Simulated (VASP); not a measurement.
Te2Mo, 6 atoms in the cell. The cell holds a slab with vacuum, 6 atoms: a = 3.524 Å, b = 6.588 Å, c = 34.218 Å, α = 90.00°, β = 90.00°, γ = 90.00°. 

| Item | Value |
| --- | --- |
| Program | VASP 6.6.1 |
| Task | single point |
| Functional | PBE |
| Dispersion | D3(BJ) |
| Potentials or basis | VASP PAW PBE potentials, release 64 (Te, Mo_sv) |
| Cutoff | 400 eV |
| k mesh | 10 × 6 × 1 |
| Occupations | gaussian, width 0.1 eV |
| Spin | no spin polarisation |
| Dipole correction | yes |
| Further INCAR settings | ALGO = Normal; EDIFF = 1e-06; NBANDS = 35; NELMDL = -8 |

Potentials or basis: VASP PAW PBE potentials, release 64 (Te, Mo_sv).

Launch:

```console
$ cat potpaw_PBE.64/Te/POTCAR potpaw_PBE.64/Mo_sv/POTCAR > POTCAR
$ mpirun -np 1 vasp_std > vasp.out
```

Hardware: 1 thread of Oxide Virtual Turin-like Processor, with other jobs on the host.

How long does it take, and how much memory?

Run time: 21 min on 1 thread of Oxide Virtual Turin-like Processor (shared host), peak memory 0.73 GiB. Counts: scf iterations 28, k points 24.
